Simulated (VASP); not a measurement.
# Zr (Fd-3m) in VASP: a series of runs, part 2 of 2

VASP 6.6.1. The steps go on from the part before.

## Step 4: Single point, r2SCAN

This run uses another cell than the first one, of 11.90 Å³/atom.

Input file POSCAR:

```
Zr
1.0
    0.0000000000      2.2832830209      2.2832830209
    2.2832830209      0.0000000000      2.2832830209
    2.2832830209      2.2832830209      0.0000000000
Zr
2
Direct
   -0.1250000000     -0.1250000000     -0.1250000000
    0.1250000000      0.1250000000      0.1250000000
```

Input file INCAR.step1:

```
  ALGO = Normal
  EDIFF = 1E-5
  ENCUT = 550
  GGA = PE
  GGA_COMPAT = False
  ISMEAR = -1
  LASPH = True
  LCHARG = False
  LREAL = False
  LWAVE = True
  NBANDS = 19
  NELM = 120
  PREC = Accurate
  SIGMA = 0.08
```

Input file INCAR.step2:

```
  ALGO = Normal
  EDIFF = 1E-6
  ENCUT = 550
  GGA_COMPAT = False
  ISIF = 2
  ISMEAR = -1
  ISTART = 1
  LASPH = True
  LCHARG = True
  LELF = True
  LMIXTAU = True
  LREAL = False
  LVHAR = True
  LWAVE = False
  METAGGA = R2SCAN
  NBANDS = 19
  NELM = 120
  PREC = Accurate
  SIGMA = 0.08
```

Input file KPOINTS:

```
k-points
0
Gamma
  18 18 18
```

Potentials or basis: VASP PAW PBE potentials, release 64 (Zr_sv).

On the command line:

```
> cat potpaw_PBE.64/Zr_sv/POTCAR > POTCAR
> cp INCAR.step1 INCAR
> mpirun -np 1 vasp_std > vasp.out
> cp INCAR.step2 INCAR
> mpirun -np 1 vasp_std > vasp.out
```

OUTCAR:

```text
EDIFF = 1E-6
   ENCUT = 550
   ISIF = 2
   ISMEAR = -1
   ISTART = 1
   LASPH = True
   LREAL = False
   METAGGA = R2SCAN
   NELM = 120
   PREC = Accurate

 ion  position               nearest neighbor table
   1  0.875  0.875  0.875-   2 1.98   2 1.98   2 1.98   2 1.98   2 3.79   2 3.79   2 3.79   2 3.79
                             2 3.79   2 3.79   2 3.79   2 3.79   2 3.79   2 3.79   2 3.79   2 3.79
   2  0.125  0.125  0.125-   1 1.98   1 1.98   1 1.98   1 1.98   1 3.79   1 3.79   1 3.79   1 3.79
                             1 3.79   1 3.79   1 3.79   1 3.79   1 3.79   1 3.79   1 3.79   1 3.79

  LATTYP: Found a face centered cubic cell.
 ALAT       =     4.5665660418

  Lattice vectors:

 A1 = (   0.0000000000,   2.2832830209,   2.2832830209)
 A2 = (   2.2832830209,   0.0000000000,   2.2832830209)
 A3 = (   2.2832830209,   2.2832830209,   0.0000000000)

Analysis of symmetry for initial positions (statically):
=====================================================================
 Subroutine PRICEL returns:
 Original cell was already a primitive cell.

 Routine SETGRP: Setting up the symmetry group for a
 face centered cubic supercell.

 Subroutine GETGRP returns: Found 48 space group operations
 (whereof 12 operations were pure point group operations)
 out of a pool of 48 trial point group operations.

The static configuration has the point symmetry D_3d.
 The point group associated with its full space group is O_h .

Analysis of symmetry for dynamics (positions and initial velocities):
=====================================================================
 Subroutine PRICEL returns:
 Original cell was already a primitive cell.

 Routine SETGRP: Setting up the symmetry group for a
 face centered cubic supercell.

 Subroutine GETGRP returns: Found 48 space group operations
 (whereof 12 operations were pure point group operations)
 out of a pool of 48 trial point group operations.

The dynamic configuration has the point symmetry D_3d.
 The point group associated with its full space group is O_h .

 Subroutine INISYM returns: Found 48 space group operations
 (whereof 12 operations are pure point group operations),
[... 116 lines left out ...]
     AMIX_MAG =   1.60;   BMIX_MAG =  1.00
  volume/ion in A,a.u.               =      11.90        80.33
  Fermi-wavevector in a.u.,A,eV,Ry     =   1.641505  3.101994 36.661417  2.694538
  Thomas-Fermi vector in A             =   2.731964
   LORBIT       =      0    0 simple, 1 ext, 2 COOP (PROOUT), +10 PAW based schemes
   METAGGA = R2SCAN    functional components
   LHFCALC =     F    Hartree Fock is set to
   AEXX    =    0.0000 exact exchange contribution
   IVDW    =     0    specifies the selected vdW correction
   LEPSILON=     F    determine dielectric tensor
   LRPA    =     F    only Hartree local field effects (RPA)
 non-spin polarized calculation
  energy-cutoff  :      550.00
  volume of cell :       23.81
 maximum number of plane-waves:       725
 NGX is ok and might be reduce to    28

 number of electron      24.0000000 magnetization

 Free energy of the ion-electron system (eV)
  ---------------------------------------------------
  ext. energy  EPLUGINS =         0.00000000
  ---------------------------------------------------
  free energy    TOTEN  =       -26.92461538 eV

  energy without entropy =      -26.88835912  energy(sigma->0) =      -26.90648725

 E-fermi :  18.9763     XC(G=0): -15.4134

 val. band max:       18.9759993433   @ k =   0.1667   0.1111   0.0556
 cond. band min:      18.9770408227   @ k =   0.1111   0.1111   0.0000
 fundamental gap:      0.0010414794
 Fermi energy:        18.9763208094

 k-point     1 :       0.0000    0.0000    0.0000
  band No.  band energies     occupation
      1     -36.1713      2.00000
      2     -27.7679      2.00000
      3     -13.3983      2.00000
      4     -13.3983      2.00000
      5     -13.3983      2.00000
      6      -7.5408      2.00000
[... 505 lines left out ...]
      6      -6.8427      2.00000
[... 11 lines left out ...]
     18      30.9659      0.00000
     19      32.8719      0.00000

 [... further k-points ...]

------------------------ aborting loop because EDIFF is reached ----------------------------------------

  FORCE on cell =-STRESS in cart. coord.  units (eV):
  Direction    XX          YY          ZZ          XY          YZ          ZX
  --------------------------------------------------------------------------------------
  -------------------------------------------------------------------------------------
  Total       46.6958227     46.6958227     46.6958227     -0.0000000     -0.0000000     -0.0000000
  in kB     3142.5295967   3142.5295967   3142.5295967     -0.0000000     -0.0000000     -0.0000000
  external PRESSURE =    3142.5295967 kB  Pullay stress =       0.0000000 kB

 VOLUME and BASIS-vectors are now :
 -----------------------------------------------------------------------------
  energy-cutoff  :      550.00
  volume of cell :       23.81
      direct lattice vectors                 reciprocal lattice vectors
     0.000000000  2.283283021  2.283283021    -0.218982927  0.218982927  0.218982927
     2.283283021  0.000000000  2.283283021     0.218982927 -0.218982927  0.218982927
     2.283283021  2.283283021  0.000000000     0.218982927  0.218982927 -0.218982927

 POSITION                                       TOTAL-FORCE (eV/Angst)
 -----------------------------------------------------------------------------------
      3.99575      3.99575      3.99575        -0.000000     -0.000000     -0.000000
      0.57082      0.57082      0.57082         0.000000      0.000000      0.000000
 -----------------------------------------------------------------------------------
    total drift:                                0.000000     -0.000000     -0.000000

  FREE ENERGIE OF THE ION-ELECTRON SYSTEM (eV)
  ---------------------------------------------------
  free  energy   TOTEN  =       -26.9246153750 eV

  energy  without entropy=      -26.8883591236  energy(sigma->0) =      -26.90648725
```

OUTCAR.step1:

```text
EDIFF = 1E-5
   ENCUT = 550
   GGA = PE
   ISMEAR = -1
   LASPH = True
[... 753 lines left out ...]
      3.99575      3.99575      3.99575        -0.000000     -0.000000     -0.000000
      0.57082      0.57082      0.57082         0.000000      0.000000      0.000000
 -----------------------------------------------------------------------------------
    total drift:                                0.000000     -0.000000     -0.000000

  FREE ENERGIE OF THE ION-ELECTRON SYSTEM (eV)
  ---------------------------------------------------
  free  energy   TOTEN  =         1.7204228447 eV

  energy  without entropy=        1.7586103778  energy(sigma->0) =        1.73951661
```

OSZICAR.step1:

```text
N       E                     dE             d eps       ncg     rms          rms(c)
DAV:   1     0.275435951391E+03    0.27544E+03   -0.14327E+04  7410   0.141E+03
DAV:   2     0.164537963839E+02   -0.25898E+03   -0.25328E+03  8232   0.427E+02
DAV:   3     0.176499736047E+01   -0.14689E+02   -0.14455E+02 13200   0.845E+01
DAV:   4     0.150399330576E+01   -0.26100E+00   -0.26053E+00  9220   0.987E+00
DAV:   5     0.149945040665E+01   -0.45429E-02   -0.45422E-02  9567   0.969E-01    0.104E+02
DAV:   6     0.170532327647E+01    0.20587E+00   -0.22320E-01 11175   0.254E+00    0.616E+01
DAV:   7     0.171653029884E+01    0.11207E-01   -0.39716E-01 11233   0.309E+00    0.907E-01
DAV:   8     0.172046869731E+01    0.39384E-02   -0.14212E-02  8388   0.956E-01    0.269E-01
DAV:   9     0.172043239575E+01   -0.36302E-04   -0.73296E-04  9985   0.271E-01    0.102E-01
DAV:  10     0.172042284475E+01   -0.95510E-05   -0.67449E-05 10068   0.671E-02
   1 F= 0.17204228E+01 E0= 0.17395166E+01  d E =-.381875E-01
```

Run time: 7.4 min. Hardware: 1 thread of Intel Xeon 8481C, shared host; peak memory 0.22 GiB.

Results:

| Item | Value |
| --- | --- |
| Free energy | -26.9246 eV |
| Pressure | 314.3 GPa |
| Band gap on the k mesh | zero (bands 12 and 13 overlap by 4.48 eV) |

Caveat: atoms lie so close that the PAW spheres overlap strongly, which falsifies energies and pressures; the cell stands under pressure; the PAW data sets were made with another functional, which shifts forces and pressure a little.

## Step 5: Overview

```csv
task,level,potentials or basis,cell,k mesh,cutoff (eV),gap on the mesh (eV),pressure (GPa)
relaxation of cell and atoms,LDA,"VASP PAW LDA potentials, release 64 (Zr_sv)","relaxed from a = 4.255 Å, angles 60.0°, 2 atoms",12 × 12 × 12,500,none,0.0
single point,LDA,"VASP PAW LDA potentials, release 64 (Zr_sv)","a = 3.568 Å, angles 60.0°, 2 atoms",12 × 12 × 12,500,none,84.3
single point,r2SCAN,"VASP PAW PBE potentials, release 64 (Zr_sv)","a = 3.229 Å, angles 60.0°, 2 atoms",18 × 18 × 18,550,none,314.3
```

Alike in all rows: no spin polarisation; smearing fermi-dirac 0.08 eV.

Caveats: the cell stands under pressure (at least some runs); atoms lie so close that the PAW spheres overlap strongly, which falsifies energies and pressures (at least some runs); the PAW data sets were made with another functional, which shifts forces and pressure a little (at least some runs).

Total energies depend on the potentials used, so only differences within one code and one set of settings carry meaning.
